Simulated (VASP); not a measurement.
Write the native input for VASP 6.6.1 that does the following.

| Quantity | Value |
| --- | --- |
| Task | single point |
| Functional | r2SCAN |
| Potentials or basis | VASP PAW PBE potentials, release 64 (La, O) |
| Cutoff | 520 eV |
| k mesh | 6 × 6 × 6 |
| Occupations | gaussian, width 0.01 eV |
| Spin | no spin polarisation |
| Dipole correction | no |
| Further INCAR settings | ALGO = Normal; EDIFF = 1e-06; NBANDS = 28 |

The system is La2O3.

```
La O
1.0
     6.26678    0.00000    0.00000
    -3.13339    5.42719    0.00000
     0.00000    0.00000    3.29977
La O
2 3
Cartesian
  0.0000 3.6181 1.6499
  3.1334 1.8091 1.6499
  1.5416 2.6701 0.0000
  -1.5918 2.7571 0.0000
  3.1836 0.0000 0.0000
```

These files were run (other wordings do the same):

POSCAR

```
La2O3
1.0
    6.2667802800      0.0000000000      0.0000000000
   -3.1333901400      5.4271909200      0.0000000000
    0.0000000000      0.0000000000      3.2997660000
La O
2 3
Direct
    0.3333333300      0.6666666700      0.5000000000
    0.6666666700      0.3333333300      0.5000000000
    0.4919860000      0.4919860000      0.0000000000
    0.0000000000      0.5080140000      0.0000000000
    0.5080140000      0.0000000000      0.0000000000
```

INCAR.step1

```
ALGO = Normal
EDIFF = 1E-4
ENCUT = 520
GGA = PE
ISMEAR = 0
LASPH = T
LCHARG = F
LREAL = F
LWAVE = T
NBANDS = 28
NELM = 60
PREC = Accurate
SIGMA = 0.01
```

INCAR.step2

```
ALGO = Normal
EDIFF = 1E-6
ENCUT = 520
ISIF = 2
ISMEAR = 0
ISTART = 1
LASPH = T
LCHARG = F
LMIXTAU = T
LREAL = F
LWAVE = F
METAGGA = R2SCAN
NBANDS = 28
NELM = 60
PREC = Accurate
SIGMA = 0.01
```

KPOINTS

```
k-points
0
Gamma
  6 6 6
```

Potentials or basis: VASP PAW PBE potentials, release 64 (La, O).

Command:

```sh
$ cat potpaw_PBE.64/La/POTCAR potpaw_PBE.64/O/POTCAR > POTCAR
$ cp INCAR.step1 INCAR
$ mpirun -np 1 vasp_std > vasp.out
$ cp INCAR.step2 INCAR
$ mpirun -np 1 vasp_std > vasp.out
```

It gave:

* Pressure: 1.1 GPa
* Largest force: 0.052 eV/Å
* Band gap on the k mesh: 1.88 eV (least direct gap 2.41 eV)

Caveat: the PAW data sets were made with another functional, which shifts forces and pressure a little; spin-orbit coupling is left out, which moves the levels of the heavy elements.

Run time: 3.7 min on 1 thread of Intel(R) Xeon(R) 6975P-C (Granite Rapids), with other jobs on the host, peak memory 0.32 GiB.
